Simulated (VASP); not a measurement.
# FrCl (F-43m) in VASP: further runs, part 2 of 2

VASP 6.6.1. The steps go on from the part before.

## Step 3: Single point, PBE

This run uses another cell than the first one, of 63.65 Å³/atom.

Input file INCAR:

```
SYSTEM = FrCl
PREC = Accurate ; ENCUT = 500
EDIFF = 1E-6 ; ISMEAR = 0
SIGMA = 0.05 ; LREAL = .FALSE.
LASPH = .TRUE. ; NELM = 120
ALGO = Normal ; ISIF = 2
LWAVE = .FALSE. ; LCHARG = .FALSE.
GGA = PE ; NBANDS = 15
GGA_COMPAT = .FALSE.
```

Input file KPOINTS:

```
Automatic mesh
0
G
  6 6 6
  0 0 0
```

Input file POSCAR:

```
FrCl
1.0
    0.0000000000      3.9927986765      3.9927986765
    3.9927986765      0.0000000000      3.9927986765
    3.9927986765      3.9927986765      0.0000000000
Fr Cl
1 1
Direct
    0.0000000000      0.0000000000      0.0000000000
    0.2500000000      0.2500000000      0.2500000000
```

Potentials or basis: VASP PAW PBE potentials, release 64 (Fr_sv, Cl).

Launch:

```
cat potpaw_PBE.64/Fr_sv/POTCAR potpaw_PBE.64/Cl/POTCAR > POTCAR
mpirun -np 1 vasp_std > vasp.out
```

OUTCAR:

```text
SYSTEM = FrCl
   PREC = Accurate
   ENCUT = 500
   EDIFF = 1E-6
   ISMEAR = 0
   LREAL = .FALSE.
   LASPH = .TRUE.
   NELM = 120
   ISIF = 2
   GGA = PE

 ion  position               nearest neighbor table
   1  0.000  0.000  0.000-
   2  0.250  0.250  0.250-

  LATTYP: Found a face centered cubic cell.
 ALAT       =     7.9855973530

  Lattice vectors:

 A1 = (   0.0000000000,   3.9927986765,   3.9927986765)
 A2 = (   3.9927986765,   0.0000000000,   3.9927986765)
 A3 = (   3.9927986765,   3.9927986765,   0.0000000000)

Analysis of symmetry for initial positions (statically):
=====================================================================
 Subroutine PRICEL returns:
 Original cell was already a primitive cell.

 Routine SETGRP: Setting up the symmetry group for a
 face centered cubic supercell.

 Subroutine GETGRP returns: Found 24 space group operations
 (whereof 24 operations were pure point group operations)
 out of a pool of 48 trial point group operations.

The static configuration has the point symmetry T_d .

Analysis of symmetry for dynamics (positions and initial velocities):
=====================================================================
 Subroutine PRICEL returns:
 Original cell was already a primitive cell.

 Routine SETGRP: Setting up the symmetry group for a
 face centered cubic supercell.

 Subroutine GETGRP returns: Found 24 space group operations
 (whereof 24 operations were pure point group operations)
 out of a pool of 48 trial point group operations.

The dynamic configuration has the point symmetry T_d .

 Subroutine INISYM returns: Found 24 space group operations
 (whereof 24 operations are pure point group operations),
 and found     1 'primitive' translations

----------------------------------------------------------------------------------------

                                     Primitive cell

  volume of cell :     127.3099

  direct lattice vectors                    reciprocal lattice vectors
     0.000000000  3.992798677  3.992798677    -0.125225447  0.125225447  0.125225447
     3.992798677  0.000000000  3.992798677     0.125225447 -0.125225447  0.125225447
     3.992798677  3.992798677  0.000000000     0.125225447  0.125225447 -0.125225447

  length of vectors
     5.646670040  5.646670040  5.646670040     0.216896837  0.216896837  0.216896837

  position of ions in fractional coordinates (direct lattice)
     0.000000000  0.000000000  0.000000000
     0.250000000  0.250000000  0.250000000

  ion indices of the primitive-cell ions
   primitive index   ion index
                 1           1
                 2           2

----------------------------------------------------------------------------------------

 KPOINTS: Automatic mesh

Automatic generation of k-mesh.
 Grid dimensions read from file:
 generate k-points for:    6    6    6

 Generating k-lattice:

  Cartesian coordinates                     Fractional coordinates (reciprocal lattice)
    -0.020870908  0.020870908  0.020870908     0.166666667  0.000000000  0.000000000
     0.020870908 -0.020870908  0.020870908     0.000000000  0.166666667  0.000000000
     0.020870908  0.020870908 -0.020870908     0.000000000  0.000000000  0.166666667

  Length of vectors
     0.036149473  0.036149473  0.036149473

  Shift w.r.t. Gamma in fractional coordinates (k-lattice)
     0.000000000  0.000000000  0.000000000

 Subroutine IBZKPT returns following result:
 ===========================================

 Found     16 irreducible k-points:

 Following reciprocal coordinates:
            Coordinates               Weight
  0.000000  0.000000  0.000000      1.000000
  0.166667  0.000000  0.000000      8.000000
  0.333333  0.000000  0.000000      8.000000
  0.500000  0.000000  0.000000      4.000000
  0.166667  0.166667  0.000000      6.000000
  0.333333  0.166667  0.000000     24.000000
[... 8 lines left out ...]
 -0.333333  0.333333  0.166667     24.000000
 -0.333333  0.500000  0.166667     12.000000
   k-points           NKPTS =     16   k-points in BZ     NKDIM =     16   number of bands    NBANDS=     15
   number of dos      NEDOS =    301   number of ions     NIONS =      2
   total plane-waves  NPLWV =  74088
   dimension x,y,z NGX =    42 NGY =   42 NGZ =   42
   dimension x,y,z NGXF=    84 NGYF=   84 NGZF=   84
   ions per type =               1   1
   NGX,Y,Z   is equivalent  to a cutoff of  12.37, 12.37, 12.37 a.u.
   NGXF,Y,Z  is equivalent  to a cutoff of  24.73, 24.73, 24.73 a.u.
 SYSTEM =  FrCl
   PREC   = accura    normal or accurate (medium, high low for compatibility)
   ISTART =      0    job   : 0-new  1-cont  2-samecut
   ICHARG =      2    charge: 1-file 2-atom 10-const
   ISPIN  =      1    spin polarized calculation?
   LNONCOLLINEAR =      F non collinear calculations
   LSORBIT =      F    spin-orbit coupling
   LASPH  =      T    aspherical Exc in radial PAW
   ENCUT  =  500.0 eV  36.75 Ry    6.06 a.u.  10.30 10.30 10.30*2*pi/ulx,y,z
   NELM   =    120;   NELMIN=  2; NELMDL= -5     # of ELM steps
   EDIFF  = 0.1E-05   stopping-criterion for ELM
   LREAL  =      F    real-space projection
   EDIFFG = 0.1E-04   stopping-criterion for IOM
   NSW    =      0    number of steps for IOM
   IBRION =     -1    ionic relax: 0-MD 1-quasi-New 2-CG
   NFREE  =      0    steps in history (QN), initial steepest desc. (CG)
   ISIF   =      2    stress and relaxation
   ISYM   =      2    0-nonsym 1-usesym 2-fastsym
   POTIM  = 0.5000    time-step for ionic-motion
   TEBEG  =    0.0;   TEEND  =   0.0 temperature during run
   PSTRESS=    0.0 pullay stress
   NELECT =      16.0000    total number of electrons
   NUPDOWN=      -1.0000    fix difference up-down
   EMIN   =  10.00;   EMAX   =-10.00  energy-range for DOS
[... 5 lines left out ...]
     AMIX     =   0.40;   BMIX     =  1.00
     AMIX_MAG =   1.60;   BMIX_MAG =  1.00
  volume/ion in A,a.u.               =      63.65       429.56
  Fermi-wavevector in a.u.,A,eV,Ry     =   0.820026  1.549624  9.149129  0.672442
  Thomas-Fermi vector in A             =   1.930935
   LORBIT       =      0    0 simple, 1 ext, 2 COOP (PROOUT), +10 PAW based schemes
   GGA     = PE    functional components
   LHFCALC =     F    Hartree Fock is set to
   AEXX    =    0.0000 exact exchange contribution
   IVDW    =     0    specifies the selected vdW correction
   LEPSILON=     F    determine dielectric tensor
   LRPA    =     F    only Hartree local field effects (RPA)
 non-spin polarized calculation
 Gauss-broadening in eV      SIGMA  =   0.05
  energy-cutoff  :      500.00
  volume of cell :      127.31
 maximum number of plane-waves:      3250
 NGX is ok and might be reduce to    42
   NGX = 21   NGY = 21   NGZ = 21

 number of electron      15.9999999 magnetization

 Free energy of the ion-electron system (eV)
  ---------------------------------------------------
  ext. energy  EPLUGINS =         0.00000000
  ---------------------------------------------------
  free energy    TOTEN  =        -6.20334695 eV

  energy without entropy =       -6.20334695  energy(sigma->0) =       -6.20334695

 E-fermi :  -2.2694     XC(G=0):  -5.8230

 val. band max:       -2.5208424995   @ k =   0.5000   0.5000   0.0000
 cond. band min:       1.4171883653   @ k =   0.0000   0.0000   0.0000
 fundamental gap:      3.9380308648
 Fermi energy:        -2.2694318358

 k-point     1 :       0.0000    0.0000    0.0000
  band No.  band energies     occupation
      1     -23.7480      2.00000
      2     -14.3741      2.00000
      3      -7.5368      2.00000
      4      -7.5368      2.00000
      5      -7.5368      2.00000
      6      -2.7868      2.00000
      7      -2.7868      2.00000
      8      -2.7868      2.00000
      9       1.4172      0.00000
     10       5.3002      0.00000
     11       5.3002      0.00000
     12       5.8491      0.00000
     13       5.8491      0.00000
     14       5.8491      0.00000
     15       8.0035      0.00000
[... 253 lines left out ...]
 k-point    16 :      -0.3333    0.5000    0.1667
  band No.  band energies     occupation
      1     -23.7410      2.00000
      2     -14.4165      2.00000
      3      -7.6896      2.00000
      4      -7.6563      2.00000
      5      -7.4704      2.00000
      6      -2.9105      2.00000
      7      -2.5770      2.00000
      8      -2.5222      2.00000
      9       3.4576      0.00000
     10       3.6763      0.00000
     11       5.3840      0.00000
     12       5.9872      0.00000
     13       6.0838      0.00000
     14       6.3749      0.00000
     15       7.1180      0.00000

------------------------ aborting loop because EDIFF is reached ----------------------------------------

  FORCE on cell =-STRESS in cart. coord.  units (eV):
  Direction    XX          YY          ZZ          XY          YZ          ZX
  --------------------------------------------------------------------------------------
  -------------------------------------------------------------------------------------
  Total       -0.0098916     -0.0098916     -0.0098916      0.0000000      0.0000000     -0.0000000
  in kB       -0.1244842     -0.1244842     -0.1244842      0.0000000      0.0000000     -0.0000000
  external PRESSURE =      -0.1244842 kB  Pullay stress =       0.0000000 kB

 VOLUME and BASIS-vectors are now :
 -----------------------------------------------------------------------------
  energy-cutoff  :      500.00
  volume of cell :      127.31
      direct lattice vectors                 reciprocal lattice vectors
     0.000000000  3.992798677  3.992798677    -0.125225447  0.125225447  0.125225447
     3.992798677  0.000000000  3.992798677     0.125225447 -0.125225447  0.125225447
     3.992798677  3.992798677  0.000000000     0.125225447  0.125225447 -0.125225447

 POSITION                                       TOTAL-FORCE (eV/Angst)
 -----------------------------------------------------------------------------------
      0.00000      0.00000      0.00000         0.000000      0.000000      0.000000
      1.99640      1.99640      1.99640        -0.000000     -0.000000     -0.000000
 -----------------------------------------------------------------------------------
    total drift:                                0.000000      0.000000      0.000000

  FREE ENERGIE OF THE ION-ELECTRON SYSTEM (eV)
  ---------------------------------------------------
  free  energy   TOTEN  =        -6.2033469495 eV

  energy  without entropy=       -6.2033469495  energy(sigma->0) =       -6.20334695
```

It took 88 s on 1 thread of Intel Xeon 8259CL, shared host; peak memory 0.27 GiB.

What came out:

| Quantity | Value |
| --- | --- |
| Free energy | -6.2033 eV |
| Pressure | 0.0 GPa |
| Band gap on the k mesh | 3.94 eV (least direct gap 4.20 eV) |

Levels at points of the mesh, in eV from the valence-band top:
| k point | band 6 | band 7 | band 8 | band 9 | band 10 | band 11 |
| --- | --- | --- | --- | --- | --- | --- |
| (0.00, 0.00, 0.00) | -0.27 | -0.27 | -0.27 | 3.94 | 7.82 | 7.82 |
| (0.50, 0.00, 0.00) | -0.23 | -0.15 | -0.15 | 5.76 | 6.61 | 7.44 |
| (0.50, 0.50, 0.00) | -0.45 | 0.00 | 0.00 | 5.97 | 6.12 | 8.34 |

Caveat: spin-orbit coupling is left out, which moves the levels of the heavy elements.

## Step 4: Single point, PBE

Input file INCAR:

```
SYSTEM = FrCl
PREC = Accurate
ENCUT = 500
EDIFF = 1E-6
ISMEAR = 0
SIGMA = 0.05
LREAL = .False.
LASPH = .True.
NELM = 120
ALGO = Normal
ISIF = 2
LWAVE = .False.
LCHARG = .False.
GGA = PE
NBANDS = 42
GGA_COMPAT = .False.
```

Input file KPOINTS:

```
Automatic mesh
0
Gamma
  6 6 6
  0 0 0
```

Input file POSCAR:

```
FrCl
1.0
    0.0000000000      7.9855973530      7.9855973530
    7.9855973530      0.0000000000      7.9855973530
    3.9927986765      3.9927986765      0.0000000000
Fr Cl
4 4
Direct
    0.0000000000      0.0000000000      0.0000000000
    0.0000000000      0.5000000000      0.0000000000
    0.5000000000      0.0000000000      0.0000000000
    0.5000000000      0.5000000000      0.0000000000
    0.1250000000      0.1250000000      0.2500000000
    0.1250000000      0.6250000000      0.2500000000
    0.6250000000      0.1250000000      0.2500000000
    0.6250000000      0.6250000000      0.2500000000
```

Launch:

```
cat potpaw_PBE.64/Fr_sv/POTCAR potpaw_PBE.64/Cl/POTCAR > POTCAR
mpirun -np 1 vasp_std > vasp.out
```

It took 29 min on 1 thread of Intel Xeon 8259CL, shared host; peak memory 1.2 GiB.

The run converged. Its results:

- Free energy: -24.8135 eV
- Pressure: 0.0 GPa
- Band gap on the k mesh: 3.94 eV

Levels at points of the mesh, in eV from the valence-band top:
```csv
k point,band 30,band 31,band 32,band 33,band 34,band 35
"(0.00, 0.00, 0.00)",-0.15,0.00,0.00,3.94,5.76,5.76
"(0.50, 0.00, 0.00)",-0.08,-0.06,-0.06,4.71,4.71,5.89
"(0.50, 0.50, 0.00)",-0.13,-0.09,-0.09,4.99,4.99,5.57
"(0.00, 0.00, 0.50)",0.00,0.00,0.00,5.76,5.76,5.97
"(0.50, 0.00, 0.50)",-0.06,-0.06,-0.06,5.89,5.89,5.89
"(0.50, 0.50, 0.50)",-0.08,0.00,0.00,5.57,5.57,5.98
```

Caveat: spin-orbit coupling is left out, which moves the levels of the heavy elements. A k mesh can miss the band edges.

## Step 5: Summary

| cell | k mesh | gap on the mesh (eV) | pressure (GPa) |
| --- | --- | --- | --- |
| a = 6.004 Å, angles 60.0°, 2 atoms, atomic positions A | 4 × 4 × 4 | 3.71 | -0.9 |
| a = 5.647 Å, angles 60.0°, 2 atoms, atomic positions A | 6 × 6 × 6 | 3.94 | 0.0 |
| a = 11.293, b = 11.293, c = 5.647 Å, angles 60.0°, 8 atoms, atomic positions B | 6 × 6 × 6 | 3.94 | 0.0 |

Alike in all rows: task single point; level PBE; potentials or basis VASP PAW PBE potentials, release 64 (Fr_sv, Cl); no spin polarisation; cutoff (eV) 500; smearing gaussian 0.05 eV.

Caveats: spin-orbit coupling is left out, which moves the levels of the heavy elements.

Absolute energies hang on the potentials; compare differences alone.
